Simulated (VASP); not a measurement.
O: single point with LDA

O:

```
CELL_PARAMETERS angstrom
0.00000 2.10755 3.34485
1.47835 0.00000 3.34485
1.47835 2.10755 0.00000
ATOMIC_POSITIONS crystal
O 0.08710 0.08710 0.91290
O 0.91290 0.91290 0.08710
```

```yaml
Program: VASP 6.6.1
Task: single point
Functional: LDA
Potentials_or_basis: VASP PAW LDA potentials, release 64 (O_h)
Cutoff: 1340 eV
k_mesh: 2 × 2 × 2
Occupations: gaussian, width 0.1 eV
Spin: no spin polarisation
```

| Quantity | Value |
| --- | --- |
| Pressure | -0.6 GPa |
| Largest force | 2.372 eV/Å |
| Band gap on the k mesh | zero (bands 6 and 7 overlap by 1.65 eV) |

Forces in eV/Å, atoms in the order of the input:
```
O    0.000  0.000  2.372
O    0.000  0.000 -2.372
```

Stress tensor (GPa, compression positive):
```
 -5.74   0.00   0.00
  0.00 -27.97   0.00
  0.00   0.00  31.96
```

Levels at points of the mesh, in eV from the Fermi level:
```csv
k point,band 4,band 5,band 6,band 7,band 8,band 9
"(0.00, 0.00, 0.00)",-7.09,-6.85,0.13,0.61,8.45,11.61
"(0.50, 0.00, 0.00)",-8.37,-7.19,-1.93,0.41,10.07,12.94
"(0.50, 0.50, 0.00)",-7.31,-6.88,0.68,0.69,7.83,8.20
"(0.50, 0.00, 0.50)",-8.56,-8.23,-1.36,-0.97,10.88,11.72
"(0.00, 0.50, 0.50)",-8.53,-7.22,-2.68,-0.13,10.27,10.34
```

It took 7.9 s on 1 thread of Intel(R) Xeon(R) Platinum 8259CL CPU @ 2.50GHz (Skylake/Cascade Lake) (shared host), peak memory 0.18 GiB.

Caveat: the k points lie up to 1.38 Å⁻¹ apart, too coarse for converged energies and pressures of a metal; spin is off for a triplet molecule; forces of over 1 eV/Å act on the atoms, so gaps and moduli don't describe the material at rest.
